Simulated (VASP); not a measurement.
# Ru (P6_3/mmc) in VASP: single point with PBEsol

Aim: the single point of Ru with PBEsol.

Program: VASP 6.6.1. These are calculated values, not measurements. Logs are shortened: lines on timing, memory, paths and dates and some standing lists are left out, and cuts for length are marked.

## (1) The cell of the first run

The structure is hexagonal, space group P6_3/mmc (No. 194). The conventional cell has a = 2.690 Å, b = 2.690 Å, c = 4.252 Å, α = 90.00°, β = 90.00°, γ = 120.00°. Ru (site symmetry -6m2) has 12 Ru at 2.63 to 2.69 Å within 3.5 Å.

## (2) Single point, PBEsol

File INCAR:

```
SYSTEM = Ru
  PREC = Accurate
  ENCUT = 500
  EDIFF = 1E-6
  ISMEAR = 0
  SIGMA = 0.1
  LREAL = .FALSE.
  LASPH = .TRUE.
  NELM = 120
  ALGO = Normal
  ISIF = 2
  LWAVE = .FALSE.
  LCHARG = .FALSE.
  GGA = PS
  NBANDS = 21
  GGA_COMPAT = .FALSE.
```

File KPOINTS:

```
regular mesh
0
G
  18 18 10
  0 0 0
```

File POSCAR:

```
Ru
1.0
    2.6895160780      0.0000000000      0.0000000000
   -1.3447580390      2.3291892475      0.0000000000
    0.0000000000      0.0000000000      4.2520319941
Ru
2
Direct
    0.3333333333      0.6666666667      0.2500000000
    0.6666666667      0.3333333333      0.7500000000
```

Potentials or basis: VASP PAW PBE potentials, release 64 (Ru_pv).

Command:

```bash
cat potpaw_PBE.64/Ru_pv/POTCAR > POTCAR
mpirun -np 1 vasp_std > vasp.out
```

OUTCAR:

```text
SYSTEM = Ru
   PREC = Accurate
   ENCUT = 500
   EDIFF = 1E-6
   ISMEAR = 0
   LREAL = .FALSE.
   LASPH = .TRUE.
   NELM = 120
   ISIF = 2
   GGA = PS

 ion  position               nearest neighbor table
   1  0.333  0.667  0.250-   2 2.63   2 2.63   2 2.63   2 2.63   2 2.63   2 2.63
   2  0.667  0.333  0.750-   1 2.63   1 2.63   1 2.63   1 2.63   1 2.63   1 2.63

  LATTYP: Found a hexagonal cell.
 ALAT       =     2.6895160780
 C/A-ratio  =     1.5809654491

  Lattice vectors:

 A1 = (   2.6895160780,   0.0000000000,   0.0000000000)
 A2 = (  -1.3447580390,   2.3291892475,   0.0000000000)
 A3 = (   0.0000000000,   0.0000000000,   4.2520319941)

Analysis of symmetry for initial positions (statically):
=====================================================================
 Subroutine PRICEL returns:
 Original cell was already a primitive cell.

 Routine SETGRP: Setting up the symmetry group for a
 hexagonal supercell.

 Subroutine GETGRP returns: Found 24 space group operations
 (whereof 12 operations were pure point group operations)
 out of a pool of 24 trial point group operations.

The static configuration has the point symmetry D_3d.
 The point group associated with its full space group is D_6h.

Analysis of symmetry for dynamics (positions and initial velocities):
=====================================================================
 Subroutine PRICEL returns:
 Original cell was already a primitive cell.

 Routine SETGRP: Setting up the symmetry group for a
 hexagonal supercell.

 Subroutine GETGRP returns: Found 24 space group operations
 (whereof 12 operations were pure point group operations)
 out of a pool of 24 trial point group operations.

The dynamic configuration has the point symmetry D_3d.
 The point group associated with its full space group is D_6h.

 Subroutine INISYM returns: Found 24 space group operations
 (whereof 12 operations are pure point group operations),
 and found     1 'primitive' translations

----------------------------------------------------------------------------------------

                                     Primitive cell

  volume of cell :      26.6364

  direct lattice vectors                    reciprocal lattice vectors
     2.689516078  0.000000000  0.000000000     0.371814100  0.214666971  0.000000000
    -1.344758039  2.329189248  0.000000000     0.000000000  0.429333941  0.000000000
     0.000000000  0.000000000  4.252031994     0.000000000  0.000000000  0.235181673

  length of vectors
     2.689516078  2.689516078  4.252031994     0.429333941  0.429333941  0.235181673

  position of ions in fractional coordinates (direct lattice)
     0.333333333  0.666666667  0.250000000
     0.666666667  0.333333333  0.750000000

  ion indices of the primitive-cell ions
   primitive index   ion index
                 1           1
                 2           2

----------------------------------------------------------------------------------------

 KPOINTS: regular mesh

Automatic generation of k-mesh.
 Grid dimensions read from file:
 generate k-points for:   18   18   10

 Generating k-lattice:

  Cartesian coordinates                     Fractional coordinates (reciprocal lattice)
     0.020656339  0.011925943  0.000000000     0.055555556  0.000000000  0.000000000
     0.000000000  0.023851886  0.000000000     0.000000000  0.055555556  0.000000000
     0.000000000  0.000000000  0.023518167     0.000000000  0.000000000  0.100000000

  Length of vectors
     0.023851886  0.023851886  0.023518167

  Shift w.r.t. Gamma in fractional coordinates (k-lattice)
     0.000000000  0.000000000  0.000000000

 Subroutine IBZKPT returns following result:
 ===========================================

 Found    222 irreducible k-points:

 Following reciprocal coordinates:
            Coordinates               Weight
  0.000000  0.000000  0.000000      1.000000
  0.055556 -0.000000  0.000000      6.000000
  0.111111 -0.000000  0.000000      6.000000
  0.166667  0.000000  0.000000      6.000000
  0.222222 -0.000000  0.000000      6.000000
  0.277778  0.000000  0.000000      6.000000
[... 16 lines left out ...]
  0.333333  0.111111  0.000000     12.000000
  0.388889  0.111111  0.000000     12.000000
 [... further k-points ...]
   k-points           NKPTS =    222   k-points in BZ     NKDIM =    222   number of bands    NBANDS=     21
   number of dos      NEDOS =    301   number of ions     NIONS =      2
   total plane-waves  NPLWV =  12800
   dimension x,y,z NGX =    20 NGY =   20 NGZ =   32
   dimension x,y,z NGXF=    40 NGYF=   40 NGZF=   64
   ions per type =               2
   NGX,Y,Z   is equivalent  to a cutoff of  12.36, 12.36, 12.51 a.u.
   NGXF,Y,Z  is equivalent  to a cutoff of  24.73, 24.73, 25.02 a.u.
 SYSTEM =  Ru
   PREC   = accura    normal or accurate (medium, high low for compatibility)
   ISTART =      0    job   : 0-new  1-cont  2-samecut
   ICHARG =      2    charge: 1-file 2-atom 10-const
   ISPIN  =      1    spin polarized calculation?
   LNONCOLLINEAR =      F non collinear calculations
   LSORBIT =      F    spin-orbit coupling
   LASPH  =      T    aspherical Exc in radial PAW
   ENCUT  =  500.0 eV  36.75 Ry    6.06 a.u.   4.90  4.90  7.75*2*pi/ulx,y,z
   NELM   =    120;   NELMIN=  2; NELMDL= -5     # of ELM steps
   EDIFF  = 0.1E-05   stopping-criterion for ELM
   LREAL  =      F    real-space projection
   EDIFFG = 0.1E-04   stopping-criterion for IOM
   NSW    =      0    number of steps for IOM
   IBRION =     -1    ionic relax: 0-MD 1-quasi-New 2-CG
   NFREE  =      0    steps in history (QN), initial steepest desc. (CG)
   ISIF   =      2    stress and relaxation
   ISYM   =      2    0-nonsym 1-usesym 2-fastsym
   POTIM  = 0.5000    time-step for ionic-motion
   TEBEG  =    0.0;   TEEND  =   0.0 temperature during run
   PSTRESS=    0.0 pullay stress
   NELECT =      28.0000    total number of electrons
   NUPDOWN=      -1.0000    fix difference up-down
   EMIN   =  10.00;   EMAX   =-10.00  energy-range for DOS
   EFERMI =   0.00;   METHOD = LEGACY
   ISMEAR =     0;   SIGMA  =   0.10  broadening in eV -4-tet -1-fermi 0-gaus
   EFERMI_NEDOS =   21; number of points for ismear=-14 and -15
   IALGO  =     38    algorithm
   IMIX   =      4    mixing-type and parameters
     AMIX     =   0.40;   BMIX     =  1.00
     AMIX_MAG =   1.60;   BMIX_MAG =  1.00
  volume/ion in A,a.u.               =      13.32        89.88
  Fermi-wavevector in a.u.,A,eV,Ry     =   1.664571  3.145583 37.698983  2.770797
  Thomas-Fermi vector in A             =   2.751092
   LORBIT       =      0    0 simple, 1 ext, 2 COOP (PROOUT), +10 PAW based schemes
   GGA     = PS    functional components
   LHFCALC =     F    Hartree Fock is set to
   AEXX    =    0.0000 exact exchange contribution
   IVDW    =     0    specifies the selected vdW correction
   LEPSILON=     F    determine dielectric tensor
   LRPA    =     F    only Hartree local field effects (RPA)
 non-spin polarized calculation
 Gauss-broadening in eV      SIGMA  =   0.10
  energy-cutoff  :      500.00
  volume of cell :       26.64
 maximum number of plane-waves:       699
 NGX is ok and might be reduce to    20

 number of electron      27.9999997 magnetization

 Free energy of the ion-electron system (eV)
  ---------------------------------------------------
  ext. energy  EPLUGINS =         0.00000000
  ---------------------------------------------------
  free energy    TOTEN  =       -20.34497057 eV

  energy without entropy =      -20.33611759  energy(sigma->0) =      -20.34054408

 E-fermi :  13.0475     XC(G=0): -14.3999

 val. band max:       13.0474741874   @ k =   0.1667   0.1111   0.3000
 cond. band min:      13.0491893951   @ k =   0.4444   0.1111   0.5000
 fundamental gap:      0.0017152077
 Fermi energy:        13.0475136727

 k-point     1 :       0.0000    0.0000    0.0000
  band No.  band energies     occupation
      1     -30.6234      2.00000
      2     -29.6217      2.00000
      3     -29.6217      2.00000
      4     -29.4393      2.00000
      5     -29.4393      2.00000
      6     -29.3954      2.00000
[... 13 lines left out ...]
     20      23.3151      0.00000
     21      23.6229      0.00000

 k-point     2 :       0.0556   -0.0000    0.0000
  band No.  band energies     occupation
      1     -30.6121      2.00000
      2     -29.6459      2.00000
      3     -29.6299      2.00000
      4     -29.4646      2.00000
      5     -29.4425      2.00000
      6     -29.4007      2.00000
[... 13 lines left out ...]
     20      23.3151      0.00000
     21      23.6075      0.00000

 k-point     3 :       0.1111   -0.0000    0.0000
  band No.  band energies     occupation
      1     -30.5788      2.00000
      2     -29.7155      2.00000
      3     -29.6531      2.00000
      4     -29.5367      2.00000
      5     -29.4522      2.00000
      6     -29.4164      2.00000
[... 13 lines left out ...]
     20      23.3151      0.00000
     21      23.5581      0.00000

 k-point     4 :       0.1667    0.0000    0.0000
  band No.  band energies     occupation
      1     -30.5256      2.00000
      2     -29.8223      2.00000
      3     -29.6877      2.00000
      4     -29.6452      2.00000
      5     -29.4678      2.00000
      6     -29.4428      2.00000
[... 13 lines left out ...]
     20      23.3150      0.00000
     21      23.4789      0.00000

 k-point     5 :       0.2222   -0.0000    0.0000
  band No.  band energies     occupation
      1     -30.4557      2.00000
      2     -29.9531      2.00000
      3     -29.7749      2.00000
      4     -29.7290      2.00000
      5     -29.4879      2.00000
      6     -29.4796      2.00000
[... 13 lines left out ...]
     20      23.3148      0.00000
     21      23.4022      0.00000
[... 382 lines left out ...]
     20      23.3145      0.00000
     21      23.3735      0.00000

 k-point    22 :       0.2778    0.1111    0.0000
  band No.  band energies     occupation
      1     -30.2607      2.00000
      2     -30.2084      2.00000
      3     -30.0642      2.00000
      4     -29.8260      2.00000
      5     -29.5970      2.00000
      6     -29.5865      2.00000
[... 13 lines left out ...]
     20      23.3132      0.00000
     21      23.3397      0.00000

 k-point    23 :       0.3333    0.1111    0.0000
  band No.  band energies     occupation
      1     -30.3077      2.00000
      2     -30.1766      2.00000
      3     -30.1312      2.00000
      4     -29.8764      2.00000
      5     -29.6555      2.00000
      6     -29.6091      2.00000
[... 13 lines left out ...]
     20      23.3142      0.00000
     21      24.0149      0.00000

 k-point    24 :       0.3889    0.1111    0.0000
  band No.  band energies     occupation
      1     -30.3722      2.00000
      2     -30.1748      2.00000
      3     -30.1084      2.00000
      4     -29.9087      2.00000
      5     -29.7069      2.00000
      6     -29.6237      2.00000
[... 13 lines left out ...]
     20      23.3127      0.00000
     21      24.3478      0.00000

 [... further k-points ...]

------------------------ aborting loop because EDIFF is reached ----------------------------------------

  FORCE on cell =-STRESS in cart. coord.  units (eV):
  Direction    XX          YY          ZZ          XY          YZ          ZX
  --------------------------------------------------------------------------------------
  -------------------------------------------------------------------------------------
  Total        0.0018829      0.0018829      0.0035084     -0.0000000     -0.0000000      0.0000000
  in kB        0.1132561      0.1132561      0.2110291     -0.0000000     -0.0000000      0.0000000
  external PRESSURE =       0.1458471 kB  Pullay stress =       0.0000000 kB

 VOLUME and BASIS-vectors are now :
 -----------------------------------------------------------------------------
  energy-cutoff  :      500.00
  volume of cell :       26.64
      direct lattice vectors                 reciprocal lattice vectors
     2.689516078  0.000000000  0.000000000     0.371814100  0.214666971  0.000000000
    -1.344758039  2.329189248  0.000000000     0.000000000  0.429333941  0.000000000
     0.000000000  0.000000000  4.252031994     0.000000000  0.000000000  0.235181673

 POSITION                                       TOTAL-FORCE (eV/Angst)
 -----------------------------------------------------------------------------------
     -0.00000      1.55279      1.06301        -0.000000     -0.000000      0.000000
      1.34476      0.77640      3.18902         0.000000      0.000000      0.000000
 -----------------------------------------------------------------------------------
    total drift:                               -0.000000      0.000000     -0.000000

  FREE ENERGIE OF THE ION-ELECTRON SYSTEM (eV)
  ---------------------------------------------------
  free  energy   TOTEN  =       -20.3449705707 eV

  energy  without entropy=      -20.3361175937  energy(sigma->0) =      -20.34054408
```

It took 58 s on 1 thread of Intel Xeon (Emerald Rapids), shared host; peak memory 0.21 GiB.

What came out:

```yaml
Free_energy: -20.3450 eV
Pressure: 0.0 GPa
Band_gap_on_the_k_mesh: zero (bands 14 and 15 overlap by 3.22 eV)
```

Levels at points of the mesh, in eV from the Fermi level:
```csv
k point,band 11,band 12,band 13,band 14,band 15,band 16,band 17,band 18
"(0.00, 0.00, 0.00)",-2.48,-1.97,-1.97,-1.43,-1.43,1.24,1.24,1.27
"(0.50, 0.00, 0.00)",-2.13,-1.86,-1.56,1.49,1.93,2.01,4.17,6.24
"(0.00, 0.00, 0.50)",-2.85,-2.85,-2.79,-2.79,0.58,0.58,0.58,0.58
"(0.50, 0.00, 0.50)",-1.09,-1.09,0.45,0.45,1.76,1.76,3.45,3.45
```

Caveat: the PAW data sets were made with another functional, which shifts forces and pressure a little.
